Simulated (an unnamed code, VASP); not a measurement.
One calculation of Zr, two programs

File INCAR:

```
PREC = Accurate
ENCUT = 520
EDIFF = 1E-7
ISMEAR = -1
SIGMA = 0.1
LREAL = False
LASPH = True
NELM = 100
ALGO = Normal
ISIF = 2
LWAVE = False
LCHARG = False
GGA = PS
NBANDS = 32
```

File KPOINTS:

```
regular mesh
0
Gamma
  13 13 4
```

The input POSCAR:

```
Zr
1.0
    3.1691276008      0.0000000000      0.0000000000
   -1.5845638004      2.7445450101      0.0000000000
    0.0000000000      0.0000000000     10.3275461747
Zr
4
Direct
    1.0000000000      0.0000000000      0.0000000000
    0.0000000000      0.0000000000      0.5000000000
    0.3333333333      0.6666666667      0.2500000000
    0.6666666667      0.3333333333      0.7500000000
```

Input for the unnamed code:

```yaml
crystal:
  lattice:
    - [3.1691276008, 0.0, 0.0]
    - [-1.5845638004, 2.7445450101, 0.0]
    - [0.0, 0.0, 10.3275461747]
  atoms:
    - { symbol: Zr, position: [1.0, 0.0, 0.0] }
    - { symbol: Zr, position: [0.0, 0.0, 0.5] }
    - { symbol: Zr, position: [0.3333333333, 0.6666666667, 0.25] }
    - { symbol: Zr, position: [0.6666666667, 0.3333333333, 0.75] }
hamiltonian:
  xc: pbesol
  pseudopotentials:
    kind: paw
    paw:
      Zr: "pseudopotentials/Zr.paw"
basis:
  ecutwfc: 420
  fft_grid_basis: typed
kpoints:
  mp_grid: { grid: [13, 13, 4], shift: [0, 0, 0] }
magnetization:
  spin_polarized: false
scf:
  occupations: { method: fermi_dirac, width: 0.1 }
  lower_state_search: "off"
output:
  stress: true
```

Alike in both runs: task single point; functional PBEsol; k mesh 13 × 13 × 4; occupations fermi-dirac, width 0.1 eV; no spin polarisation.

```csv
,VASP,unnamed code
version,VASP 6.6.1,unnamed code
potentials or method,"VASP PAW PBE potentials, release 64 (Zr_sv)","plane waves (420 eV) with PAW, scalar-relativistic"
plane-wave cutoff (eV),520,420
valence electrons in the cell,48,48
```

```csv
,VASP,unnamed code,unnamed code less VASP
pressure (GPa),0.1,0.1,-0.06
"traceless stress, the component that is largest in VASP (GPa)",-0.09,-0.09,+0.005
```

VASP's potentials were made for PBE, not for PBEsol, and the unnamed code warns of the same on its side.

How long it took:

- unnamed code: 2 s of wall time on 2 threads of an Intel Xeon 6975P-C (Granite Rapids).

Each run was timed once on a shared host, so it is rough. A run may also have computed things that aren't shown. The unnamed code was a development build. These times show the scale of the cost.
